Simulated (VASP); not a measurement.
# LiV (Fm-3m) in VASP: single point with PBE

Aim: the single point of LiV with PBE.

Program: VASP 6.6.1. These are calculated values, not measurements. Logs are shortened: lines on timing, memory, paths and dates and some standing lists are left out, and cuts for length are marked.

## 1. The cell of the first run

Symmetry: Fm-3m, No. 225, cubic system. The conventional cell has a = 4.771 Å, b = 4.771 Å, c = 4.771 Å, α = 90.00°, β = 90.00°, γ = 90.00°. Within 3.2 Å of Li (site symmetry m-3m) lie 6 V at 2.39 Å. V (site symmetry m-3m) has 6 Li at 2.39 Å within 3.2 Å.

## 2. Single point, PBE

POSCAR reads:

```
LiV
1.0
    0.0000000000      2.3853890000      2.3853890000
    2.3853890000      0.0000000000      2.3853890000
    2.3853890000      2.3853890000      0.0000000000
Li V
1 1
Direct
    0.5000000000      0.5000000000      0.5000000000
    0.0000000000      0.0000000000      0.0000000000
```

INCAR.step1 reads:

```
PREC = Accurate
ENCUT = 650
EDIFF = 1E-6
ISMEAR = -1
SIGMA = 0.0145
LREAL = F
LASPH = T
NELM = 120
ALGO = Normal
ISIF = 2
LWAVE = F
LCHARG = T
LMAXMIX = 4
GGA = PE
NBANDS = 15
GGA_COMPAT = F
NEDOS = 2001
LORBIT = 11
```

KPOINTS.step1 reads:

```
regular mesh
0
Gamma
  12 12 12
```

INCAR.step2 reads:

```
PREC = Accurate
ENCUT = 650
EDIFF = 1E-6
ISMEAR = -5
SIGMA = 0.0145
LREAL = F
LASPH = T
NELM = 120
ALGO = Normal
ISIF = 2
LWAVE = F
LCHARG = F
LMAXMIX = 4
GGA = PE
LORBIT = 11
NBANDS = 15
NEDOS = 2001
ICHARG = 11
GGA_COMPAT = F
```

KPOINTS.step2 reads:

```
regular mesh
0
Gamma
  18 18 18
```

Potentials or basis: VASP PAW PBE potentials, release 64 (Li_sv, V_sv).

Run with:

```sh
cat potpaw_PBE.64/Li_sv/POTCAR potpaw_PBE.64/V_sv/POTCAR > POTCAR
cp INCAR.step1 INCAR
cp KPOINTS.step1 KPOINTS
mpirun -np 1 vasp_std > vasp.out
cp INCAR.step2 INCAR
cp KPOINTS.step2 KPOINTS
mpirun -np 1 vasp_std > vasp.out
```

OUTCAR:

```text
PREC = Accurate
   ENCUT = 650
   EDIFF = 1E-6
   ISMEAR = -5
   LREAL = F
   LASPH = T
   NELM = 120
   ISIF = 2
   GGA = PE
   LORBIT = 11
   ICHARG = 11

 ion  position               nearest neighbor table
   1  0.500  0.500  0.500-   2 2.39   2 2.39   2 2.39   2 2.39   2 2.39   2 2.39
   2  0.000  0.000  0.000-   1 2.39   1 2.39   1 2.39   1 2.39   1 2.39   1 2.39

  LATTYP: Found a face centered cubic cell.
 ALAT       =     4.7707780000

  Lattice vectors:

 A1 = (   0.0000000000,   2.3853890000,   2.3853890000)
 A2 = (   2.3853890000,   0.0000000000,   2.3853890000)
 A3 = (   2.3853890000,   2.3853890000,   0.0000000000)

Analysis of symmetry for initial positions (statically):
=====================================================================
 Subroutine PRICEL returns:
 Original cell was already a primitive cell.

 Routine SETGRP: Setting up the symmetry group for a
 face centered cubic supercell.

 Subroutine GETGRP returns: Found 48 space group operations
 (whereof 48 operations were pure point group operations)
 out of a pool of 48 trial point group operations.

The static configuration has the point symmetry O_h .

Analysis of symmetry for dynamics (positions and initial velocities):
=====================================================================
 Subroutine PRICEL returns:
 Original cell was already a primitive cell.

 Routine SETGRP: Setting up the symmetry group for a
 face centered cubic supercell.

 Subroutine GETGRP returns: Found 48 space group operations
 (whereof 48 operations were pure point group operations)
 out of a pool of 48 trial point group operations.

The dynamic configuration has the point symmetry O_h .

 Subroutine INISYM returns: Found 48 space group operations
 (whereof 48 operations are pure point group operations),
 and found     1 'primitive' translations

----------------------------------------------------------------------------------------

                                     Primitive cell

  volume of cell :      27.1461

  direct lattice vectors                    reciprocal lattice vectors
     0.000000000  2.385389000  2.385389000    -0.209609418  0.209609418  0.209609418
     2.385389000  0.000000000  2.385389000     0.209609418 -0.209609418  0.209609418
     2.385389000  2.385389000  0.000000000     0.209609418  0.209609418 -0.209609418

  length of vectors
     3.373449475  3.373449475  3.373449475     0.363054162  0.363054162  0.363054162

  position of ions in fractional coordinates (direct lattice)
     0.500000000  0.500000000  0.500000000
     0.000000000  0.000000000  0.000000000

  ion indices of the primitive-cell ions
   primitive index   ion index
                 1           1
                 2           2

----------------------------------------------------------------------------------------

 KPOINTS: regular mesh

Automatic generation of k-mesh.
 Grid dimensions read from file:
 generate k-points for:   18   18   18

 Generating k-lattice:

  Cartesian coordinates                     Fractional coordinates (reciprocal lattice)
    -0.011644968  0.011644968  0.011644968     0.055555556  0.000000000  0.000000000
     0.011644968 -0.011644968  0.011644968     0.000000000  0.055555556  0.000000000
     0.011644968  0.011644968 -0.011644968     0.000000000  0.000000000  0.055555556

  Length of vectors
     0.020169676  0.020169676  0.020169676

  Shift w.r.t. Gamma in fractional coordinates (k-lattice)
     0.000000000  0.000000000  0.000000000

 TETIRR: Found    806 inequivalent tetrahedra from    34992

 Subroutine IBZKPT returns following result:
 ===========================================

 Found    195 irreducible k-points:

 Following reciprocal coordinates:
            Coordinates               Weight
  0.000000  0.000000  0.000000      1.000000
  0.055556  0.000000  0.000000      8.000000
  0.111111  0.000000  0.000000      8.000000
  0.166667  0.000000  0.000000      8.000000
  0.222222  0.000000  0.000000      8.000000
  0.277778  0.000000  0.000000      8.000000
[... 16 lines left out ...]
 -0.277778  0.055556  0.000000     24.000000
 -0.222222  0.055556  0.000000     24.000000
 [... further k-points ...]
   k-points           NKPTS =    195   k-points in BZ     NKDIM =    195   number of bands    NBANDS=     15
   number of dos      NEDOS =   2001   number of ions     NIONS =      2
   total plane-waves  NPLWV =  21952
   dimension x,y,z NGX =    28 NGY =   28 NGZ =   28
   dimension x,y,z NGXF=    56 NGYF=   56 NGZF=   56
   ions per type =               1   1
   NGX,Y,Z   is equivalent  to a cutoff of  13.80, 13.80, 13.80 a.u.
   NGXF,Y,Z  is equivalent  to a cutoff of  27.60, 27.60, 27.60 a.u.
 SYSTEM =  unknown system
   PREC   = accura    normal or accurate (medium, high low for compatibility)
   ISTART =      0    job   : 0-new  1-cont  2-samecut
   ICHARG =     11    charge: 1-file 2-atom 10-const
   ISPIN  =      1    spin polarized calculation?
   LNONCOLLINEAR =      F non collinear calculations
   LSORBIT =      F    spin-orbit coupling
   LASPH  =      T    aspherical Exc in radial PAW
   ENCUT  =  650.0 eV  47.77 Ry    6.91 a.u.   7.01  7.01  7.01*2*pi/ulx,y,z
   NELM   =    120;   NELMIN=  2; NELMDL=  0     # of ELM steps
   EDIFF  = 0.1E-05   stopping-criterion for ELM
   LREAL  =      F    real-space projection
   EDIFFG = 0.1E-04   stopping-criterion for IOM
   NSW    =      0    number of steps for IOM
   IBRION =     -1    ionic relax: 0-MD 1-quasi-New 2-CG
   NFREE  =      0    steps in history (QN), initial steepest desc. (CG)
   ISIF   =      2    stress and relaxation
   ISYM   =      2    0-nonsym 1-usesym 2-fastsym
   POTIM  = 0.5000    time-step for ionic-motion
   TEBEG  =    0.0;   TEEND  =   0.0 temperature during run
   PSTRESS=    0.0 pullay stress
   NELECT =      16.0000    total number of electrons
   NUPDOWN=      -1.0000    fix difference up-down
   EMIN   =  10.00;   EMAX   =-10.00  energy-range for DOS
   EFERMI =   0.00;   METHOD = LEGACY
   ISMEAR =    -5;   SIGMA  =   0.01  broadening in eV -4-tet -1-fermi 0-gaus
   EFERMI_NEDOS =   21; number of points for ismear=-14 and -15
   IALGO  =     38    algorithm
   IMIX   =      4    mixing-type and parameters
     AMIX     =   0.40;   BMIX     =  1.00
     AMIX_MAG =   1.60;   BMIX_MAG =  1.00
  volume/ion in A,a.u.               =      13.57        91.60
  Fermi-wavevector in a.u.,A,eV,Ry     =   1.372605  2.593848 25.633986  1.884045
  Thomas-Fermi vector in A             =   2.498197
   LORBIT       =     11    0 simple, 1 ext, 2 COOP (PROOUT), +10 PAW based schemes
   GGA     = PE    functional components
   LHFCALC =     F    Hartree Fock is set to
   AEXX    =    0.0000 exact exchange contribution
   IVDW    =     0    specifies the selected vdW correction
   LEPSILON=     F    determine dielectric tensor
   LRPA    =     F    only Hartree local field effects (RPA)
 non-spin polarized calculation
 Fermi weights with tetrahedron method with Bloechl corrections
  energy-cutoff  :      650.00
  volume of cell :       27.15
 maximum number of plane-waves:      1038

 number of electron      16.0000007 magnetization

 Free energy of the ion-electron system (eV)
  ---------------------------------------------------
  ext. energy  EPLUGINS =         0.00000000
  ---------------------------------------------------
  free energy    TOTEN  =        -8.17049061 eV

  energy without entropy =       -8.17049061  energy(sigma->0) =       -8.17049061

 E-fermi :   5.4324     XC(G=0): -10.6658

 val. band max:        5.4262752477   @ k =   0.5000   0.1667   0.0000
 cond. band min:       5.4239636026   @ k =  -0.2778   0.0556   0.0000
 fundamental gap:     -0.0023116451
 Fermi energy:         5.4324237172

 k-point     1 :       0.0000    0.0000    0.0000
  band No.  band energies     occupation
      1     -58.6430      2.00000
      2     -39.3926      2.00000
      3     -32.4427      2.00000
      4     -32.4427      2.00000
      5     -32.4427      2.00000
      6       0.4275      2.00000
      7       5.6337      0.00000
      8       5.6337      0.00000
      9       5.6337      0.00000
     10       6.2088      0.00000
     11       6.2088      0.00000
     12      15.5392      0.00000
     13      15.5392      0.00000
     14      15.5392      0.00000
     15      18.1490      0.00000

 k-point     2 :       0.0556    0.0000    0.0000
  band No.  band energies     occupation
      1     -58.6427      2.00000
      2     -39.3928      2.00000
      3     -32.4448      2.00000
      4     -32.4431      2.00000
      5     -32.4431      2.00000
      6       0.4811      2.00000
      7       5.5967      0.00000
      8       5.6506      0.00000
      9       5.6506      0.00000
     10       6.1877      0.00000
     11       6.1877      0.00000
     12      15.3599      0.00000
     13      15.5819      0.00000
     14      15.5819      0.00000
     15      18.0589      0.00000

 k-point     3 :       0.1111    0.0000    0.0000
  band No.  band energies     occupation
      1     -58.6419      2.00000
      2     -39.3932      2.00000
      3     -32.4509      2.00000
      4     -32.4442      2.00000
      5     -32.4442      2.00000
      6       0.6402      2.00000
      7       5.4952      0.07005
      8       5.6853      0.00000
      9       5.6853      0.00000
     10       6.1442      0.00000
     11       6.1442      0.00000
     12      14.8040      0.00000
     13      15.7020      0.00000
     14      15.7020      0.00000
     15      17.9671      0.00000

 k-point     4 :       0.1667    0.0000    0.0000
  band No.  band energies     occupation
      1     -58.6406      2.00000
      2     -39.3937      2.00000
      3     -32.4600      2.00000
      4     -32.4458      2.00000
      5     -32.4458      2.00000
      6       0.8950      2.00000
      7       5.3554      2.06362
      8       5.6801      0.00000
      9       5.6801      0.00000
     10       6.1450      0.00000
     11       6.1450      0.00000
     12      13.9264      0.00000
     13      15.8793      0.00000
     14      15.8793      0.00000
     15      18.0463      0.00000
[... 307 lines left out ...]
 k-point    22 :      -0.3333    0.0556    0.0000
  band No.  band energies     occupation
      1     -58.6351      2.00000
      2     -39.3956      2.00000
      3     -32.4977      2.00000
      4     -32.4554      2.00000
      5     -32.4518      2.00000
      6       2.1305      2.00000
      7       5.1106      2.00000
      8       5.2890      2.00000
      9       5.3119      2.00000
     10       6.5564      0.00000
     11       6.7612      0.00000
     12      10.2946      0.00000
     13      15.5737      0.00000
     14      17.4038      0.00000
     15      18.3843      0.00000

 k-point    23 :      -0.2778    0.0556    0.0000
  band No.  band energies     occupation
      1     -58.6366      2.00000
      2     -39.3950      2.00000
      3     -32.4872      2.00000
      4     -32.4536      2.00000
      5     -32.4497      2.00000
      6       1.7778      2.00000
      7       5.0733      2.00000
      8       5.4148      1.56631
      9       5.4240      0.93441
     10       6.3657      0.00000
     11       6.5929      0.00000
     12      11.3817      0.00000
     13      15.4187      0.00000
     14      17.1582      0.00000
     15      18.7925      0.00000

 k-point    24 :      -0.2222    0.0556    0.0000
  band No.  band energies     occupation
      1     -58.6382      2.00000
      2     -39.3945      2.00000
      3     -32.4755      2.00000
      4     -32.4514      2.00000
      5     -32.4475      2.00000
      6       1.3968      2.00000
      7       5.1431      2.00000
      8       5.5485     -0.13689
      9       5.5609     -0.00226
     10       6.1801      0.00000
     11       6.4235      0.00000
     12      12.5129      0.00000
     13      15.3078      0.00000
     14      16.8476      0.00000
     15      18.4263      0.00000

 [... further k-points ...]

------------------------ aborting loop because EDIFF is reached ----------------------------------------

  FORCE on cell =-STRESS in cart. coord.  units (eV):
  Direction    XX          YY          ZZ          XY          YZ          ZX
  --------------------------------------------------------------------------------------
  -------------------------------------------------------------------------------------
  Total        0.1662599      0.1662599      0.1662599     -0.0000000      0.0000000     -0.0000000
  in kB        9.8127434      9.8127434      9.8127434     -0.0000000      0.0000000     -0.0000000
  external PRESSURE =       9.8127434 kB  Pullay stress =       0.0000000 kB

 VOLUME and BASIS-vectors are now :
 -----------------------------------------------------------------------------
  energy-cutoff  :      650.00
  volume of cell :       27.15
      direct lattice vectors                 reciprocal lattice vectors
     0.000000000  2.385389000  2.385389000    -0.209609418  0.209609418  0.209609418
     2.385389000  0.000000000  2.385389000     0.209609418 -0.209609418  0.209609418
     2.385389000  2.385389000  0.000000000     0.209609418  0.209609418 -0.209609418

 POSITION                                       TOTAL-FORCE (eV/Angst)
 -----------------------------------------------------------------------------------
      2.38539      2.38539      2.38539         0.000000      0.000000      0.000000
      0.00000      0.00000      0.00000         0.000000      0.000000      0.000000
 -----------------------------------------------------------------------------------
    total drift:                               -0.000000      0.000000      0.000000

  FREE ENERGIE OF THE ION-ELECTRON SYSTEM (eV)
  ---------------------------------------------------
  free  energy   TOTEN  =        -8.1704906109 eV

  energy  without entropy=       -8.1704906109  energy(sigma->0) =       -8.17049061

 total charge

# of ion       s       p       d       tot
------------------------------------------
    1        2.086   0.134   0.000   2.220
    2        2.264   6.121   2.943  11.329
--------------------------------------------------
tot          4.350   6.256   2.943  13.549
```

Wall time 2.1 min (1 thread of Intel Xeon (Emerald Rapids), shared host); peak memory 0.22 GiB.

What came out:

| Quantity | Value |
| --- | --- |
| Valence electrons inside the program's atomic spheres | Li 2.22; V 11.33 |
